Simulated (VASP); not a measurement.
# CdSe (Cmc2_1) in VASP: single point with PBE

Aim: the single point of CdSe with PBE.

All numbers are computed with VASP 6.6.1; they aren't measurements. Logs are shortened: lines on timing, memory, paths and dates and some standing lists are left out, and cuts for length are marked.

**1. The cell of the first run**

The typed cell holds 4 atoms: a = 4.383 Å, b = 4.383 Å, c = 7.155 Å, α = 90.00°, β = 90.00°, γ = 120.00°.

**2. Single point, PBE**

The input, INCAR:

```
ALGO = Normal
EDIFF = 1E-7
ENCUT = 520
GGA = PE
ISIF = 2
ISMEAR = 0
LASPH = True
LCHARG = True
LELF = True
LREAL = False
LVHAR = True
LWAVE = False
NBANDS = 26
NELM = 80
PREC = Accurate
SIGMA = 0.02
```

The input, KPOINTS:

```
k-points
0
Gamma
  10 10 6
```

The input, POSCAR:

```
CdSe
1.0
    2.1915775787     -3.7956974932      0.0000000000
    2.1915775787      3.7956974932      0.0000000000
    0.0000000000      0.0000000000      7.1553468310
Cd Se
2 2
Direct
    0.8333721050      0.1666278950      0.9996368738
    0.1666278950      0.8333721050      0.4996368738
    0.1667055833      0.8332944167      0.8753631262
    0.8332944167      0.1667055833      0.3753631262
```

Potentials or basis: VASP PAW PBE potentials, release 64 (Cd, Se).

Started as:

```sh
> cat potpaw_PBE.64/Cd/POTCAR potpaw_PBE.64/Se/POTCAR > POTCAR
> mpirun -np 1 vasp_std > vasp.out
```

OUTCAR:

```text
EDIFF = 1E-7
   ENCUT = 520
   GGA = PE
   ISIF = 2
   ISMEAR = 0
   LASPH = True
   LREAL = False
   NELM = 80
   PREC = Accurate

 ion  position               nearest neighbor table
   1  0.833  0.167  1.000-   3 2.68   3 2.68   3 2.68   4 2.69
   2  0.167  0.833  0.500-   4 2.68   4 2.68   4 2.68   3 2.69
   3  0.167  0.833  0.875-   1 2.68   1 2.68   1 2.68   2 2.69
   4  0.833  0.167  0.375-   2 2.68   2 2.68   2 2.68   1 2.69

  LATTYP: Found a base centered orthorhombic cell.
 ALAT       =     4.3831551574
 B/A-ratio  =     1.7319475843
 C/A-ratio  =     1.6324648738

  Lattice vectors:

 A1 = (   2.1915775787,  -3.7956974932,   0.0000000000)
 A2 = (   2.1915775787,   3.7956974932,   0.0000000000)
 A3 = (   0.0000000000,   0.0000000000,   7.1553468310)

Analysis of symmetry for initial positions (statically):
=====================================================================
 Subroutine PRICEL returns:
 Original cell was already a primitive cell.

 Routine SETGRP: Setting up the symmetry group for a
 base centered orthorhombic supercell.

 Subroutine GETGRP returns: Found  4 space group operations
 (whereof  2 operations were pure point group operations)
 out of a pool of  8 trial point group operations.

The static configuration has the point symmetry C_1h.
 The point group associated with its full space group is C_2v.

Analysis of symmetry for dynamics (positions and initial velocities):
=====================================================================
 Subroutine PRICEL returns:
 Original cell was already a primitive cell.

 Routine SETGRP: Setting up the symmetry group for a
 base centered orthorhombic supercell.

 Subroutine GETGRP returns: Found  4 space group operations
 (whereof  2 operations were pure point group operations)
 out of a pool of  8 trial point group operations.

The dynamic configuration has the point symmetry C_1h.
 The point group associated with its full space group is C_2v.

 Subroutine INISYM returns: Found  4 space group operations
 (whereof  2 operations are pure point group operations),
 and found     1 'primitive' translations

----------------------------------------------------------------------------------------

                                     Primitive cell

  volume of cell :     119.0444

  direct lattice vectors                    reciprocal lattice vectors
     2.191577579 -3.795697493  0.000000000     0.228146156 -0.131728095  0.000000000
     2.191577579  3.795697493  0.000000000     0.228146156  0.131728095  0.000000000
     0.000000000  0.000000000  7.155346831     0.000000000  0.000000000  0.139755629

  length of vectors
     4.382959245  4.382959245  7.155346831     0.263444414  0.263444414  0.139755629

  position of ions in fractional coordinates (direct lattice)
     0.833372105  0.166627895  0.999636874
     0.166627895  0.833372105  0.499636874
     0.166705583  0.833294417  0.875363126
     0.833294417  0.166705583  0.375363126

  ion indices of the primitive-cell ions
   primitive index   ion index
                 1           1
                 2           2
                 3           3
                 4           4

----------------------------------------------------------------------------------------

 KPOINTS: k-points

Automatic generation of k-mesh.
 Grid dimensions read from file:
 generate k-points for:   10   10    6

 Generating k-lattice:

  Cartesian coordinates                     Fractional coordinates (reciprocal lattice)
     0.022814616 -0.013172810  0.000000000     0.100000000  0.000000000  0.000000000
     0.022814616  0.013172810  0.000000000     0.000000000  0.100000000  0.000000000
     0.000000000  0.000000000  0.023292605     0.000000000  0.000000000  0.166666667

  Length of vectors
     0.026344441  0.026344441  0.023292605

  Shift w.r.t. Gamma in fractional coordinates (k-lattice)
     0.000000000  0.000000000  0.000000000

 Subroutine IBZKPT returns following result:
 ===========================================

 Found    124 irreducible k-points:

 Following reciprocal coordinates:
            Coordinates               Weight
  0.000000  0.000000  0.000000      1.000000
  0.100000 -0.000000  0.000000      4.000000
  0.200000 -0.000000  0.000000      4.000000
  0.300000 -0.000000  0.000000      4.000000
  0.400000 -0.000000  0.000000      4.000000
  0.500000 -0.000000  0.000000      2.000000
[... 16 lines left out ...]
  0.300000  0.300000  0.000000      2.000000
  0.400000  0.300000  0.000000      4.000000
 [... further k-points ...]
   k-points           NKPTS =    124   k-points in BZ     NKDIM =    124   number of bands    NBANDS=     26
   number of dos      NEDOS =    301   number of ions     NIONS =      4
   total plane-waves  NPLWV =  69984
   dimension x,y,z NGX =    36 NGY =   36 NGZ =   54
   dimension x,y,z NGXF=    72 NGYF=   72 NGZF=  108
   ions per type =               2   2
   NGX,Y,Z   is equivalent  to a cutoff of  13.65, 13.65, 12.55 a.u.
   NGXF,Y,Z  is equivalent  to a cutoff of  27.31, 27.31, 25.09 a.u.
 SYSTEM =  unknown system
   PREC   = accura    normal or accurate (medium, high low for compatibility)
   ISTART =      0    job   : 0-new  1-cont  2-samecut
   ICHARG =      2    charge: 1-file 2-atom 10-const
   ISPIN  =      1    spin polarized calculation?
   LNONCOLLINEAR =      F non collinear calculations
   LSORBIT =      F    spin-orbit coupling
   LASPH  =      T    aspherical Exc in radial PAW
   ENCUT  =  520.0 eV  38.22 Ry    6.18 a.u.   8.15  8.15 13.30*2*pi/ulx,y,z
   NELM   =     80;   NELMIN=  2; NELMDL= -5     # of ELM steps
   EDIFF  = 0.1E-06   stopping-criterion for ELM
   LREAL  =      F    real-space projection
   EDIFFG = 0.1E-05   stopping-criterion for IOM
   NSW    =      0    number of steps for IOM
   IBRION =     -1    ionic relax: 0-MD 1-quasi-New 2-CG
   NFREE  =      0    steps in history (QN), initial steepest desc. (CG)
   ISIF   =      2    stress and relaxation
   ISYM   =      2    0-nonsym 1-usesym 2-fastsym
   POTIM  = 0.5000    time-step for ionic-motion
   TEBEG  =    0.0;   TEEND  =   0.0 temperature during run
   PSTRESS=    0.0 pullay stress
   NELECT =      36.0000    total number of electrons
   NUPDOWN=      -1.0000    fix difference up-down
   EMIN   =  10.00;   EMAX   =-10.00  energy-range for DOS
   EFERMI =   0.00;   METHOD = LEGACY
   ISMEAR =     0;   SIGMA  =   0.02  broadening in eV -4-tet -1-fermi 0-gaus
   EFERMI_NEDOS =   21; number of points for ismear=-14 and -15
   IALGO  =     38    algorithm
   IMIX   =      4    mixing-type and parameters
     AMIX     =   0.40;   BMIX     =  1.00
     AMIX_MAG =   1.60;   BMIX_MAG =  1.00
  volume/ion in A,a.u.               =      29.76       200.84
  Fermi-wavevector in a.u.,A,eV,Ry     =   1.098852  2.076530 16.428711  1.207476
  Thomas-Fermi vector in A             =   2.235237
   LORBIT       =      0    0 simple, 1 ext, 2 COOP (PROOUT), +10 PAW based schemes
   GGA     = PE    functional components
   LHFCALC =     F    Hartree Fock is set to
   AEXX    =    0.0000 exact exchange contribution
   IVDW    =     0    specifies the selected vdW correction
   LEPSILON=     F    determine dielectric tensor
   LRPA    =     F    only Hartree local field effects (RPA)
 non-spin polarized calculation
 Gauss-broadening in eV      SIGMA  =   0.02
  energy-cutoff  :      520.00
  volume of cell :      119.04
 maximum number of plane-waves:      3232
 NGX is ok and might be reduce to    36
   NGX = 17   NGY = 17   NGZ = 27

 number of electron      36.0000015 magnetization

 Free energy of the ion-electron system (eV)
  ---------------------------------------------------
  ext. energy  EPLUGINS =         0.00000000
  ---------------------------------------------------
  free energy    TOTEN  =       -10.99549476 eV

  energy without entropy =      -10.99549476  energy(sigma->0) =      -10.99549476

 E-fermi :   0.6500     XC(G=0):  -8.6257

 val. band max:        0.5147106838   @ k =   0.0000   0.0000   0.0000
 cond. band min:       1.0553878426   @ k =   0.0000   0.0000   0.0000
 fundamental gap:      0.5406771588
 Fermi energy:         0.6499538229

 k-point     1 :       0.0000    0.0000    0.0000
  band No.  band energies     occupation
      1     -11.7855      2.00000
      2     -11.4567      2.00000
      3      -7.2416      2.00000
      4      -7.2363      2.00000
      5      -7.2362      2.00000
      6      -7.1786      2.00000
[... 18 lines left out ...]
     25       7.4709      0.00000
     26       8.0115      0.00000

 k-point     2 :       0.1000   -0.0000    0.0000
  band No.  band energies     occupation
      1     -11.7583      2.00000
      2     -11.4441      2.00000
      3      -7.2337      2.00000
      4      -7.2266      2.00000
      5      -7.2137      2.00000
      6      -7.1667      2.00000
[... 18 lines left out ...]
     25       7.6917      0.00000
     26       7.8523      0.00000

 k-point     3 :       0.2000   -0.0000    0.0000
  band No.  band energies     occupation
      1     -11.6848      2.00000
      2     -11.4126      2.00000
      3      -7.2113      2.00000
      4      -7.2032      2.00000
      5      -7.1525      2.00000
      6      -7.1309      2.00000
[... 18 lines left out ...]
     25       7.5802      0.00000
     26       8.2852      0.00000

 k-point     4 :       0.3000   -0.0000    0.0000
  band No.  band energies     occupation
      1     -11.5880      2.00000
      2     -11.3784      2.00000
      3      -7.1878      2.00000
      4      -7.1792      2.00000
      5      -7.0967      2.00000
      6      -7.0890      2.00000
[... 18 lines left out ...]
     25       8.2210      0.00000
     26       8.3253      0.00000
[... 496 lines left out ...]
      1     -11.6848      2.00000
      2     -11.4126      2.00000
      3      -7.2113      2.00000
      4      -7.2031      2.00000
      5      -7.1526      2.00000
      6      -7.1310      2.00000
[... 18 lines left out ...]
     25       7.5799      0.00000
     26       8.2852      0.00000

 k-point    23 :       0.3000    0.3000    0.0000
  band No.  band energies     occupation
      1     -11.4081      2.00000
      2     -11.3677      2.00000
      3      -7.1846      2.00000
      4      -7.0992      2.00000
      5      -7.0667      2.00000
      6      -7.0413      2.00000
[... 18 lines left out ...]
     25       7.8087      0.00000
     26       8.6520      0.00000

 k-point    24 :       0.4000    0.3000    0.0000
  band No.  band energies     occupation
      1     -11.4081      2.00000
      2     -11.3677      2.00000
      3      -7.1846      2.00000
      4      -7.0992      2.00000
      5      -7.0667      2.00000
      6      -7.0413      2.00000
[... 18 lines left out ...]
     25       7.8081      0.00000
     26       8.6521      0.00000

 [... further k-points ...]
[... 5 lines left out ...]
  --------------------------------------------------------------------------------------
  -------------------------------------------------------------------------------------
  Total        0.1768956      0.1780711      0.1757340      0.0000000      0.0000000      0.0000000
  in kB        2.3807760      2.3965957      2.3651427      0.0000000      0.0000000      0.0000000
  external PRESSURE =       2.3808381 kB  Pullay stress =       0.0000000 kB

 VOLUME and BASIS-vectors are now :
 -----------------------------------------------------------------------------
  energy-cutoff  :      520.00
  volume of cell :      119.04
      direct lattice vectors                 reciprocal lattice vectors
     2.191577579 -3.795697493  0.000000000     0.228146156 -0.131728095  0.000000000
     2.191577579  3.795697493  0.000000000     0.228146156  0.131728095  0.000000000
     0.000000000  0.000000000  7.155346831     0.000000000  0.000000000  0.139755629

 POSITION                                       TOTAL-FORCE (eV/Angst)
 -----------------------------------------------------------------------------------
      2.19158     -2.53076      7.15275         0.000000      0.000226      0.000731
      2.19158      2.53076      3.57508         0.000000     -0.000226      0.000731
      2.19158      2.53017      6.26353         0.000000     -0.000029     -0.000731
      2.19158     -2.53017      2.68585         0.000000      0.000029     -0.000731
 -----------------------------------------------------------------------------------
    total drift:                               -0.000000     -0.000000      0.000429

  FREE ENERGIE OF THE ION-ELECTRON SYSTEM (eV)
  ---------------------------------------------------
  free  energy   TOTEN  =       -10.9954947629 eV

  energy  without entropy=      -10.9954947629  energy(sigma->0) =      -10.99549476
```

Wall time 4.9 min (1 thread of AMD EPYC 7R13 (Zen 3), shared host); peak memory 0.45 GiB.

Results:

| Item | Value |
| --- | --- |
| Free energy | -10.9955 eV |
| Pressure | 0.2 GPa |
| Band gap on the k mesh | 0.54 eV, direct |

Levels at points of the mesh, in eV from the valence-band top:
| k point | band 16 | band 17 | band 18 | band 19 | band 20 | band 21 |
| --- | --- | --- | --- | --- | --- | --- |
| (0.00, 0.00, 0.00) | -0.04 | 0.00 | 0.00 | 0.54 | 2.14 | 5.85 |
| (0.50, 0.00, 0.00) | -1.67 | -1.20 | -0.68 | 3.09 | 3.33 | 4.78 |
| (0.50, 0.50, 0.00) | -1.67 | -1.20 | -0.68 | 3.09 | 3.33 | 4.78 |
| (0.00, 0.00, 0.50) | -0.36 | -0.36 | -0.36 | 2.26 | 2.26 | 5.76 |
| (0.50, 0.00, 0.50) | -1.24 | -1.21 | -1.21 | 2.90 | 2.90 | 4.83 |
| (0.50, 0.50, 0.50) | -1.24 | -1.22 | -1.22 | 2.90 | 2.90 | 4.83 |
